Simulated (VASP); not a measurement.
# Al19Si in VASP: single point with PBE+D3(BJ)

Aim: the single point of Al19Si with PBE+D3(BJ).

All numbers are computed with VASP 6.6.1; they aren't measurements. Logs are shortened: lines on timing, memory, paths and dates and some standing lists are left out, and cuts for length are marked.

### 1 The cell of the first run

The cell holds a slab with vacuum, 20 atoms: a = 5.715 Å, b = 5.715 Å, c = 21.332 Å, α = 90.00°, β = 90.00°, γ = 120.00°.

### 2 Single point, PBE+D3(BJ)

The input, INCAR:

```
SYSTEM = Al19Si
PREC = Accurate ; ENCUT = 400
EDIFF = 1E-6 ; ISMEAR = 1
SIGMA = 0.1 ; LREAL = .FALSE.
LASPH = .TRUE. ; NELM = 120
ALGO = Normal ; ISIF = 2
LWAVE = .FALSE. ; LCHARG = .FALSE.
LDIPOL = .TRUE. ; IDIPOL = 3
DIPOL = 0.5 0.5 0.500 ; GGA = PE
IVDW = 12 ; NBANDS = 46
GGA_COMPAT = .FALSE. ; NELMDL = -8
```

The input, KPOINTS:

```
regular mesh
0
G
  9 9 1
  0 0 0
```

The input, POSCAR:

```
Al19Si
1.0
    5.7145624604      0.0000000290      0.0000000000
   -2.8572812553      4.9489562477      0.0000000000
    0.0000000000      0.0000000000     21.3318491329
Al Si
19 1
Direct
    0.0000000000      0.0000000000      0.2793060020
    0.0000199351      0.5000099675      0.2799830826
    0.4999900325      0.9999800649      0.2799830826
    0.4999900325      0.5000099675      0.2799830826
    0.3324495039      0.1662247520      0.3910069756
    0.3333333333      0.6666666667      0.3903519978
    0.8337752480      0.1662247520      0.3910069756
    0.8337752480      0.6675504961      0.3910069756
    0.6666666667      0.3333333333      0.4999460312
    0.6651628489      0.8325814245      0.5009332105
    0.1674185755      0.3348371511      0.5009332105
    0.1674185755      0.8325814245      0.5009332105
   -0.0004854751      0.4997572624      0.6103668333
    0.0000000000      0.0000000000      0.6090651947
    0.5002427376      0.4997572624      0.6103668333
    0.5002427376      0.0004854751      0.6103668333
    0.3324623569      0.1662311785      0.7206124567
    0.8337688215      0.6675376431      0.7206124567
    0.8337688215      0.1662311785      0.7206124567
    0.3333333333      0.6666666667      0.7126042493
```

Potentials or basis: VASP PAW PBE potentials, release 64 (Al, Si).

On the command line:

```
> cat potpaw_PBE.64/Al/POTCAR potpaw_PBE.64/Si/POTCAR > POTCAR
> mpirun -np 1 vasp_std > vasp.out
```

OUTCAR:

```text
SYSTEM = Al19Si
   PREC = Accurate
   ENCUT = 400
   EDIFF = 1E-6
   ISMEAR = 1
   LREAL = .FALSE.
   LASPH = .TRUE.
   NELM = 120
   ISIF = 2
   GGA = PE
   IVDW = 12
   NELMDL = -8
 IVDW          = 12

 ion  position               nearest neighbor table
   1  0.000  0.000  0.279-   2 2.86   3 2.86   4 2.86   4 2.86   2 2.86   3 2.86   8 2.90   5 2.90
                             7 2.90
   2  0.000  0.500  0.280-   3 2.86   4 2.86   1 2.86   1 2.86   3 2.86   4 2.86   6 2.87   7 2.89
                             8 2.89
   3  0.500  1.000  0.280-   4 2.86   2 2.86   1 2.86   1 2.86   4 2.86   2 2.86   6 2.87   7 2.89
                             5 2.89
   4  0.500  0.500  0.280-   3 2.86   2 2.86   1 2.86   1 2.86   3 2.86   2 2.86   6 2.87   5 2.89
                             8 2.89
   5  0.332  0.166  0.391-   8 2.85   7 2.85   9 2.85   6 2.86   6 2.86   8 2.86   7 2.86  12 2.87
                            11 2.87   4 2.89   3 2.89   1 2.90
   6  0.333  0.667  0.390-   5 2.86   5 2.86   7 2.86   7 2.86   8 2.86   8 2.86  11 2.87  12 2.87
                            10 2.87   3 2.87   2 2.87   4 2.87
   7  0.834  0.166  0.391-   8 2.85   5 2.85   9 2.85   6 2.86   6 2.86   8 2.86   5 2.86  10 2.87
                            11 2.87   2 2.89   3 2.89   1 2.90
   8  0.834  0.668  0.391-   7 2.85   5 2.85   9 2.85   6 2.86   6 2.86   7 2.86   5 2.86  10 2.87
                            12 2.87   4 2.89   2 2.89   1 2.90
   9  0.667  0.333  0.500-   7 2.85   8 2.85   5 2.85  10 2.86  11 2.86  12 2.86  12 2.86  10 2.86
[... 9 lines left out ...]
  14  0.000  0.000  0.609-  12 2.84  11 2.84  10 2.84  13 2.86  16 2.86  15 2.86  15 2.86  13 2.86
                            16 2.86  18 2.89  17 2.89  19 2.89
  15  0.500  0.500  0.610-  20 2.74  16 2.85  13 2.85  10 2.86  11 2.86  14 2.86  14 2.86  16 2.86
                            13 2.86  17 2.87  18 2.87   9 2.87
  16  0.500  0.000  0.610-  20 2.74  15 2.85  13 2.85  10 2.86  12 2.86  14 2.86  14 2.86  15 2.86
                            13 2.86  19 2.87  17 2.87   9 2.87
  17  0.332  0.166  0.721-  18 2.85  19 2.85  20 2.86  20 2.86  18 2.86  19 2.86  15 2.87  16 2.87
                            14 2.89
  18  0.834  0.668  0.721-  19 2.85  17 2.85  20 2.86  20 2.86  19 2.86  17 2.86  15 2.87  13 2.87
                            14 2.89
  19  0.834  0.166  0.721-  18 2.85  17 2.85  20 2.86  20 2.86  18 2.86  17 2.86  13 2.87  16 2.87
                            14 2.89
  20  0.333  0.667  0.713-  16 2.74  13 2.74  15 2.74  17 2.86  17 2.86  19 2.86  19 2.86  18 2.86
                            18 2.86

  LATTYP: Found a hexagonal cell.
 ALAT       =     5.7145624604
 C/A-ratio  =     3.7328928121

  Lattice vectors:

 A1 = (   5.7145624604,   0.0000000290,   0.0000000000)
 A2 = (  -2.8572812553,   4.9489562477,   0.0000000000)
 A3 = (   0.0000000000,   0.0000000000,  21.3318491329)

Analysis of symmetry for initial positions (statically):
=====================================================================
 Subroutine PRICEL returns:
 Original cell was already a primitive cell.

 Routine SETGRP: Setting up the symmetry group for a
 hexagonal supercell.

 Subroutine GETGRP returns: Found  6 space group operations
 (whereof  6 operations were pure point group operations)
 out of a pool of 24 trial point group operations.

The static configuration has the point symmetry C_3v.

Analysis of symmetry for dynamics (positions and initial velocities):
=====================================================================
 Subroutine PRICEL returns:
 Original cell was already a primitive cell.

 Routine SETGRP: Setting up the symmetry group for a
 hexagonal supercell.

 Subroutine GETGRP returns: Found  6 space group operations
 (whereof  6 operations were pure point group operations)
 out of a pool of 24 trial point group operations.

The dynamic configuration has the point symmetry C_3v.

 Subroutine INISYM returns: Found  6 space group operations
 (whereof  6 operations are pure point group operations),
 and found     1 'primitive' translations

----------------------------------------------------------------------------------------

                                     Primitive cell

  volume of cell :     603.2886

  direct lattice vectors                    reciprocal lattice vectors
     5.714562460  0.000000029  0.000000000     0.174991525  0.101031405  0.000000000
    -2.857281255  4.948956248  0.000000000    -0.000000001  0.202062808  0.000000000
     0.000000000  0.000000000 21.331849133     0.000000000  0.000000000  0.046878261

  length of vectors
     5.714562460  5.714562460 21.331849133     0.202062808  0.202062808  0.046878261

  position of ions in fractional coordinates (direct lattice)
     0.000000000  0.000000000  0.279306002
     0.000019935  0.500009967  0.279983083
     0.499990033  0.999980065  0.279983083
     0.499990033  0.500009967  0.279983083
     0.332449504  0.166224752  0.391006976
     0.333333333  0.666666667  0.390351998
[... 12 lines left out ...]
     0.833768822  0.166231178  0.720612457
     0.333333333  0.666666667  0.712604249

  ion indices of the primitive-cell ions
   primitive index   ion index
                 1           1
                 2           2
                 3           3
                 4           4
                 5           5
                 6           6
[... 12 lines left out ...]
                19          19
                20          20

----------------------------------------------------------------------------------------

 KPOINTS: regular mesh

Automatic generation of k-mesh.
 Grid dimensions read from file:
 generate k-points for:    9    9    1

 Generating k-lattice:

  Cartesian coordinates                     Fractional coordinates (reciprocal lattice)
     0.019443503  0.011225712  0.000000000     0.111111111  0.000000000  0.000000000
    -0.000000000  0.022451423  0.000000000     0.000000000  0.111111111  0.000000000
     0.000000000  0.000000000  0.046878261     0.000000000  0.000000000  1.000000000

  Length of vectors
     0.022451423  0.022451423  0.046878261

  Shift w.r.t. Gamma in fractional coordinates (k-lattice)
     0.000000000  0.000000000  0.000000000

 Subroutine IBZKPT returns following result:
 ===========================================

 Found     12 irreducible k-points:

 Following reciprocal coordinates:
            Coordinates               Weight
  0.000000  0.000000  0.000000      1.000000
  0.111111 -0.000000  0.000000      6.000000
  0.222222  0.000000  0.000000      6.000000
  0.333333  0.000000  0.000000      6.000000
  0.444444  0.000000  0.000000      6.000000
  0.111111  0.111111  0.000000      6.000000
  0.222222  0.111111  0.000000     12.000000
  0.333333  0.111111  0.000000     12.000000
  0.444444  0.111111  0.000000      6.000000
  0.222222  0.222222  0.000000      6.000000
  0.333333  0.222222  0.000000     12.000000
  0.333333  0.333333  0.000000      2.000000
   k-points           NKPTS =     12   k-points in BZ     NKDIM =     12   number of bands    NBANDS=     46
   number of dos      NEDOS =    301   number of ions     NIONS =     20
   total plane-waves  NPLWV = 224000
   dimension x,y,z NGX =    40 NGY =   40 NGZ =  140
   dimension x,y,z NGXF=    80 NGYF=   80 NGZF=  280
   ions per type =              19   1
   NGX,Y,Z   is equivalent  to a cutoff of  11.64, 11.64, 10.91 a.u.
   NGXF,Y,Z  is equivalent  to a cutoff of  23.27, 23.27, 21.82 a.u.
 SYSTEM =  Al19Si
   PREC   = accura    normal or accurate (medium, high low for compatibility)
   ISTART =      0    job   : 0-new  1-cont  2-samecut
   ICHARG =      2    charge: 1-file 2-atom 10-const
   ISPIN  =      1    spin polarized calculation?
   LNONCOLLINEAR =      F non collinear calculations
   LSORBIT =      F    spin-orbit coupling
   LASPH  =      T    aspherical Exc in radial PAW
   ENCUT  =  400.0 eV  29.40 Ry    5.42 a.u.   9.32  9.32 34.79*2*pi/ulx,y,z
   NELM   =    120;   NELMIN=  2; NELMDL= -8     # of ELM steps
   EDIFF  = 0.1E-05   stopping-criterion for ELM
   LREAL  =      F    real-space projection
   EDIFFG = 0.1E-04   stopping-criterion for IOM
   NSW    =      0    number of steps for IOM
   IBRION =     -1    ionic relax: 0-MD 1-quasi-New 2-CG
   NFREE  =      0    steps in history (QN), initial steepest desc. (CG)
   ISIF   =      2    stress and relaxation
   ISYM   =      2    0-nonsym 1-usesym 2-fastsym
   POTIM  = 0.5000    time-step for ionic-motion
   TEBEG  =    0.0;   TEEND  =   0.0 temperature during run
   PSTRESS=    0.0 pullay stress
   NELECT =      61.0000    total number of electrons
   NUPDOWN=      -1.0000    fix difference up-down
   EMIN   =  10.00;   EMAX   =-10.00  energy-range for DOS
   EFERMI =   0.00;   METHOD = LEGACY
   ISMEAR =     1;   SIGMA  =   0.10  broadening in eV -4-tet -1-fermi 0-gaus
   EFERMI_NEDOS =   21; number of points for ismear=-14 and -15
   IALGO  =     38    algorithm
   IMIX   =      4    mixing-type and parameters
     AMIX     =   0.40;   BMIX     =  1.00
     AMIX_MAG =   1.60;   BMIX_MAG =  1.00
  volume/ion in A,a.u.               =      30.16       203.56
  Fermi-wavevector in a.u.,A,eV,Ry     =   0.762681  1.441259  7.914274  0.581683
  Thomas-Fermi vector in A             =   1.862196
   LORBIT       =      0    0 simple, 1 ext, 2 COOP (PROOUT), +10 PAW based schemes
   GGA     = PE    functional components
   LHFCALC =     F    Hartree Fock is set to
   AEXX    =    0.0000 exact exchange contribution
   IVDW    =    12    specifies the selected vdW correction
   LEPSILON=     F    determine dielectric tensor
   LRPA    =     F    only Hartree local field effects (RPA)
 non-spin polarized calculation
 Methfessel and Paxton  Order N= 1 SIGMA  =   0.10
  energy-cutoff  :      400.00
  volume of cell :      603.29
 maximum number of plane-waves:     11025
 NGX is ok and might be reduce to    40

 dipolmoment           0.000000      0.000000     -0.175484 electrons x Angstroem

 number of electron      61.0000000 magnetization

 dipolmoment           0.000000      0.000000      0.005260 electrons x Angstroem

 Free energy of the ion-electron system (eV)
  ---------------------------------------------------
  ext. energy  EPLUGINS =         0.00000000
  ---------------------------------------------------
  free energy    TOTEN  =       -73.31713503 eV

  energy without entropy =      -73.31331200  energy(sigma->0) =      -73.31586069

 E-fermi :   2.5886     XC(G=0):  -6.4515

 val. band max:        2.5711352300   @ k =   0.3333   0.1111   0.0000
 cond. band min:       2.6030054646   @ k =   0.3333   0.2222   0.0000
 fundamental gap:      0.0318702346
 Fermi energy:         2.5886182921

 k-point     1 :       0.0000    0.0000    0.0000
  band No.  band energies     occupation
      1      -8.4079      2.00000
      2      -7.7990      2.00000
      3      -6.6999      2.00000
      4      -5.1616      2.00000
      5      -3.2597      2.00000
      6      -2.9676      2.00000
[... 529 lines left out ...]
     41       5.2160      0.00000
     42       5.2723      0.00000
 [bands above 42 left out]

------------------------ aborting loop because EDIFF is reached ----------------------------------------

 vacuum level on the upper side and lower side of the slab       (xc-potential included)        -0.315        -0.356

 Edisp (eV)   -5.42735

 E8    (eV) :    -2.4790

  FORCE on cell =-STRESS in cart. coord.  units (eV):
  Direction    XX          YY          ZZ          XY          YZ          ZX
  --------------------------------------------------------------------------------------
  -------------------------------------------------------------------------------------
  Total     -12.59575   -12.59575    -4.34580    -0.00000     0.00000    -0.00000
  in kB     -33.45104   -33.45104   -11.54131    -0.00000     0.00000    -0.00000
  external pressure =      -26.15 kB  Pullay stress =        0.00 kB

 VOLUME and BASIS-vectors are now :
 -----------------------------------------------------------------------------
  energy-cutoff  :      400.00
  volume of cell :      603.29
      direct lattice vectors                 reciprocal lattice vectors
     5.714562460  0.000000029  0.000000000     0.174991525  0.101031405  0.000000000
    -2.857281255  4.948956248  0.000000000    -0.000000001  0.202062808  0.000000000
     0.000000000  0.000000000 21.331849133     0.000000000  0.000000000  0.046878261

 POSITION                                       TOTAL-FORCE (eV/Angst)
 -----------------------------------------------------------------------------------
      0.00000      0.00000      5.95811        -0.000000     -0.000000      0.087097
     -1.42856      2.47453      5.97256        -0.000467     -0.000269      0.088008
     -0.00000      4.94886      5.97256        -0.000000      0.000539      0.088008
      1.42856      2.47453      5.97256         0.000467     -0.000269      0.088008
      1.42485      0.82264      8.34090        -0.001330     -0.000768      0.045024
     -0.00000      3.29930      8.32693        -0.000000     -0.000000      0.044641
[... 12 lines left out ...]
      4.28965      0.82267     15.37200         0.000178     -0.000103     -0.089102
     -0.00000      3.29930     15.20117        -0.000000     -0.000000     -0.099246
 -----------------------------------------------------------------------------------
    total drift:                                0.000000     -0.000000     -0.000119

  FREE ENERGIE OF THE ION-ELECTRON SYSTEM (eV)
  ---------------------------------------------------
  free  energy   TOTEN  =       -78.7444894513 eV

  energy  without entropy=      -78.7406664173  energy(sigma->0) =      -78.74321511

 vacuum level on the upper side and lower side of the slab         6.391         6.348
```

Run time: 13 min. Hardware: 1 thread of Intel Xeon 8481C, shared host; peak memory 0.59 GiB.

Results:

| Property | Result |
| --- | --- |
| Free energy | -78.7445 eV |
| Largest force | 0.099 eV/Å |
| Band gap on the k mesh | zero (an odd number of electrons rules out a gap without spin polarisation) |
| Dispersion energy per atom | -0.271 eV |

Forces on the atoms (eV/Å):
```
Al   0.000  0.000  0.087
Al   0.000  0.000  0.088
Al   0.000  0.001  0.088
Al   0.000  0.000  0.088
Al  -0.001 -0.001  0.045
Al   0.000  0.000  0.045
Al   0.001 -0.001  0.045
Al   0.000  0.002  0.045
Al   0.000  0.000 -0.003
Al  -0.003 -0.002  0.003
Al   0.000  0.003  0.003
Al   0.003 -0.002  0.003
Al  -0.002 -0.001 -0.043
Al   0.000  0.000 -0.044
Al   0.002 -0.001 -0.043
Al   0.000  0.002 -0.043
Al   0.000  0.000 -0.089
Al   0.000  0.000 -0.089
Al   0.000  0.000 -0.089
Si   0.000  0.000 -0.099
```

Levels at points of the mesh, in eV from the Fermi level:
| k point | band 28 | band 29 | band 30 | band 31 | band 32 | band 33 |
| --- | --- | --- | --- | --- | --- | --- |
| (0.00, 0.00, 0.00) | -1.67 | -1.43 | -1.43 | -1.26 | -0.25 | 0.17 |

The gap in the log of VASP goes by the Fermi energy; the results here count the filled bands.